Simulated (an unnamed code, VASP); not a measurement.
## Two plane-wave programs on Y3P4

Contents of INCAR:

```
SYSTEM = Y3P4
PREC = Accurate ; ENCUT = 500
EDIFF = 1E-6 ; ISMEAR = -1
SIGMA = 0.1 ; LREAL = .False.
LASPH = .True. ; NELM = 120
ALGO = Normal ; ISIF = 2
LWAVE = .False. ; LCHARG = .False.
GGA = PE ; NBANDS = 66
GGA_COMPAT = .False.
```

The input KPOINTS:

```
regular mesh
0
Gamma
  3 4 2
  0 0 0
```

Contents of POSCAR:

```
Y3P4
1.0
   -6.9155370000     -0.0129380000      2.8750420000
   -0.0091260000     -0.0272460000      5.7277380000
   -0.0053960000      8.3547600000      2.8233070000
Y P
6 8
Direct
    0.4839050000      0.1594180000      0.1682310000
    0.4946570000      0.8386360000      0.8485190000
    0.9854900000      0.9239550000      0.6664620000
    0.0188630000      0.5646670000      0.3365910000
    0.0118710000      0.2266240000      0.9994940000
    0.5001730000      0.5058430000      0.4965920000
    0.8407360000      0.8245640000      0.9993740000
    0.1707640000      0.6654260000      0.0132600000
    0.6480940000      0.9172220000      0.4904710000
    0.3152830000      0.0816110000      0.5015600000
    0.3242440000      0.4341630000      0.8617270000
    0.6810600000      0.5790520000      0.1546610000
    0.1756810000      0.9809790000      0.3590320000
    0.7973300000      0.5500950000      0.6446040000
```

Input for the unnamed code:

```yaml
crystal:
  lattice:
    - [-6.915537, -0.012938, 2.875042]
    - [-0.009126, -0.027246, 5.727738]
    - [-0.005396, 8.35476, 2.823307]
  atoms:
    - { symbol: "Y", position: [0.483905, 0.159418, 0.168231] }
    - { symbol: "Y", position: [0.494657, 0.838636, 0.848519] }
    - { symbol: "Y", position: [0.98549, 0.923955, 0.666462] }
    - { symbol: "Y", position: [0.018863, 0.564667, 0.336591] }
    - { symbol: P, position: [0.840736, 0.824564, 0.999374] }
    - { symbol: P, position: [0.170764, 0.665426, 0.01326] }
    - { symbol: P, position: [0.648094, 0.917222, 0.490471] }
    - { symbol: P, position: [0.315283, 0.081611, 0.50156] }
    - { symbol: P, position: [0.324244, 0.434163, 0.861727] }
    - { symbol: P, position: [0.68106, 0.579052, 0.154661] }
    - { symbol: P, position: [0.175681, 0.980979, 0.359032] }
    - { symbol: P, position: [0.79733, 0.550095, 0.644604] }
    - { symbol: "Y", position: [0.011871, 0.226624, 0.999494] }
    - { symbol: "Y", position: [0.500173, 0.505843, 0.496592] }
kpoints:
  mp_grid: { grid: [3, 4, 2], shift: [0.0, 0.0, 0.0] }
magnetization:
  spin_polarized: false
scf:
  occupations: { method: fermi_dirac }
  lower_state_search: "off"
  max_iter: 200
hamiltonian:
  pseudopotentials: { kind: paw }
  xc: pbe
basis:
  ecutwfc: 420
  fft_grid_basis: typed
output:
  forces: true
  stress: true
  eigenvalues: true
  bader: true
  populations: true
  elf: true
  write_potential: true
  volumetric_format: npy
  dos:
    e_range: [-12, 8]
    de: 0.05
    projected: { site_lists: { P: [P], "Y": ["Y"] } }
    method: { smearing: { sigma: 0.1, scheme: gaussian } }
checkpoint:
  read: saved_state
```

Alike in both runs: task single point; functional PBE; k mesh 3 × 4 × 2; no spin polarisation.

|  | VASP | unnamed code |
| --- | --- | --- |
| version | VASP 6.6.1 | unnamed code |
| potentials or method | VASP PAW PBE potentials, release 64 (Y_sv, P) | PAW plane waves |
| plane-wave cutoff (eV) | 500 | 420 |
| occupations | fermi-dirac, width 0.1 eV | fermi-dirac |
| valence electrons in the cell | 106 | 106 |

```tsv
	VASP	unnamed code	unnamed code less VASP
pressure (GPa)	-5.5	-5.4	+0.14
rms of the force components (eV/Å)	1.124	1.149	+0.0254
```

The k mesh is coarse, so the values compare programs but aren't converged.
